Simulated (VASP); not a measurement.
Hf3TiO8, 12 atoms in the cell. Symmetry: Cmmm, No. 65, orthorhombic system. The conventional cell has a = 6.811 Å, b = 6.822 Å, c = 6.345 Å, α = 90.00°, β = 90.00°, γ = 90.00°. Hf (site symmetry mmm) has 6 O at 2.08 to 2.11 Å within 2.8 Å. Hf (site symmetry mm2) has 6 O at 2.09 to 2.11 Å within 2.8 Å. Ti (site symmetry mmm) has 6 O at 1.99 to 2.01 Å within 2.6 Å. O (site symmetry m) has 1 Ti at 1.99 Å and 2 Hf at 2.11 Å and 1 O at 2.60 Å within 2.6 Å. Within 2.8 Å of O (site symmetry 2mm) lie 3 Hf at 2.08 to 2.09 Å and 1 O at 2.65 Å. O (site symmetry 2mm) has 1 Ti at 2.01 Å and 2 Hf at 2.09 Å and 9 O at 2.78 to 2.95 Å within 3.0 Å. 

```yaml
Program: VASP 6.6.1
Task: single point
Functional: PBE
Potentials_or_basis: VASP PAW PBE potentials, release 64 (Hf_pv, Ti_sv, O)
Cutoff: 520 eV
k_mesh: 4 × 4 × 4
Occupations: gaussian, width 0.1 eV
Spin: collinear spin
Starting_moments: "[0.0, 0.0, 0.0, 1.0, 0.0, 0.0, 0.0, 0.0, 0.0, 0.0, 0.0, 0.0] μB"
Dipole_correction: no
Further_INCAR_settings: ALGO = Normal; EDIFF = 1e-06; NBANDS = 61
```

Potentials or basis: VASP PAW PBE potentials, release 64 (Hf_pv, Ti_sv, O).

Command:

```sh
$ cat potpaw_PBE.64/Hf_pv/POTCAR potpaw_PBE.64/Ti_sv/POTCAR potpaw_PBE.64/O/POTCAR > POTCAR
$ mpirun -np 1 vasp_std > vasp.out
```

Hardware: 1 thread of Intel Xeon 8259CL, with other jobs on the host.

Question: How long does it take, and how much memory?

Answer: Run time: 12 min on 1 thread of Intel Xeon 8259CL (shared host), peak memory 0.46 GiB. Counts: scf iterations 17, k points 21.
